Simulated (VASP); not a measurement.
Here is a VASP 6.6.1 calculation.

Contents of INCAR:

```
SYSTEM = Fe
  PREC = Accurate
  ENCUT = 600
  EDIFF = 1E-6
  ISMEAR = 0
  SIGMA = 0.1
  LREAL = .False.
  LASPH = .True.
  NELM = 120
  ALGO = Normal
  ISIF = 2
  LWAVE = .False.
  LCHARG = .False.
  GGA = PE
  NBANDS = 15
  ISYM = 0
  GGA_COMPAT = .False.
```

KPOINTS

```
Automatic mesh
0
Gamma
  13 11 7
  0 0 0
```

Contents of POSCAR:

```
Fe
1.0
    1.4630000000     -1.4630000000     -1.4630000000
   -2.9260000000      0.0000000000      0.0000000000
    0.0000000000      2.9260000000     -2.9260000000
Fe
2
Direct
    0.0000000000      0.0000000000      0.0000000000
    0.0000000000      0.5000000000      0.5000000000
```

Potentials or basis: VASP PAW PBE potentials, release 64 (Fe).

The run is started by

```console
$ cat potpaw_PBE.64/Fe/POTCAR > POTCAR
$ mpirun -np 1 vasp_std > vasp.out
```

(1) What does it give for the pressure?

(2) Predict the band gap on the k mesh.

Results:

(1) -31.5 GPa.

(2) zero (band 8 reaches 5.64 eV, above the bottom of band 9 at 4.28 eV).

Caveat: the run has no spin polarisation.

The PBE single point behind this (2 atoms in its input) took 2.5 min of wall time on one MPI rank of AMD EPYC 7R43 (Zen 3). The host was shared with other jobs.
